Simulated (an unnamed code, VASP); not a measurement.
## One calculation of ZrO2, two programs

```
Zr O
1.0
     0.00000    2.62106    2.58289
     2.62106    0.00000    2.58289
     2.62106    2.62106    0.00000
Zr O
1 2
Direct
  0.00000 0.00000 0.00000
  0.25000 0.25000 0.25000
  0.75000 0.75000 0.75000
```

Change from the starting cell: strain +0.030 along x and y, +0.015 along z, atoms carried along.

Alike in both runs: task single point; functional r2SCAN; k mesh 8 × 8 × 8; occupations gaussian, width 0.05 eV; no spin polarisation.

|  | VASP | unnamed code |
| --- | --- | --- |
| version | VASP 6.6.1 | unnamed code |
| potentials or method | VASP PAW PBE potentials, release 64 (Zr_sv, O), cutoff 660 eV | scalar-relativistic, plane waves, PAW |
| valence electrons in the cell | 24 | 24 |

|  | VASP | unnamed code | unnamed code less VASP |
| --- | --- | --- | --- |
| gap on the k mesh at the Fermi level (eV) | 3.48 | 3.49 | +0.009 |
| least direct gap on the mesh (eV) | 3.90 | 3.91 | +0.009 |
| pressure (GPa) | -16.3 | -16.3 | +0.04 |
| traceless stress, the component that is largest in VASP (GPa) | 4.08 | 4.08 | +0.003 |

VASP's potentials were made for PBE, not for r2SCAN.

How long it took:

- unnamed code: 5.7 s of wall time on 2 threads of an Intel Xeon at 2.5 GHz (Skylake/Cascade Lake), started by `dft run input.yaml --threads 2 --pin off --max-ram 5120MiB --backend cpu --events-out ev --progress --plain --runs-dir out`.

Each run was timed once on a shared host, so it is rough. A run may also have computed things that aren't shown. The unnamed code was a development build.
